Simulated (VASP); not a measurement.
A run of VASP 6.6.1 is set up as follows.

Contents of INCAR:

```
SYSTEM = Ta2N
ALGO = Normal
EDIFF = 1E-6
ENCUT = 520
GGA = PS
ISIF = 2
ISMEAR = 0
LASPH = .TRUE.
LCHARG = .FALSE.
LREAL = .FALSE.
LWAVE = .FALSE.
NBANDS = 50
NELM = 60
PREC = Accurate
SIGMA = 0.1
```

KPOINTS

```
k-points
0
G
  12 12 8
  0 0 0
```

POSCAR

```
Ta2N
1.0
    5.2405963496      0.0000000000      0.0000000000
   -2.6202981748      4.5384895698      0.0000000000
    0.0000000000      0.0000000000      4.8928909977
Ta N
6 3
Direct
    0.6666772449      0.6666772449      0.7529719135
    0.0000000000      0.3333227551      0.7529719135
    0.3333227551      0.0000000000      0.7529719135
    0.3333227551      0.3333227551      0.2470280865
    0.0000000000      0.6666772449      0.2470280865
    0.6666772449      0.0000000000      0.2470280865
    0.6666666667      0.3333333333      0.5000000000
    0.3333333333      0.6666666667      0.5000000000
    0.0000000000      0.0000000000      0.0000000000
```

Potentials or basis: VASP PAW PBE potentials, release 64 (Ta_pv, N).

Run with:

```bash
$ cat potpaw_PBE.64/Ta_pv/POTCAR potpaw_PBE.64/N/POTCAR > POTCAR
$ mpirun -np 1 vasp_std > vasp.out
```

(1) Predict the largest force.

(2) Estimate the band gap on the k mesh.

(3) What does it give for the pressure?

Answers

(1) 0.018 eV/Å.

(2) zero (an odd number of electrons rules out a gap without spin polarisation).

(3) 4.6 GPa.

Caveat: the cell stands under pressure; the PAW data sets were made with another functional, which shifts forces and pressure a little; spin-orbit coupling is left out, which moves the levels of the heavy elements.

Run time: the PBEsol single point behind this (9 atoms in its input) took 17 min on one MPI rank of Intel Xeon 8481C. The host was shared, so the time is rough.
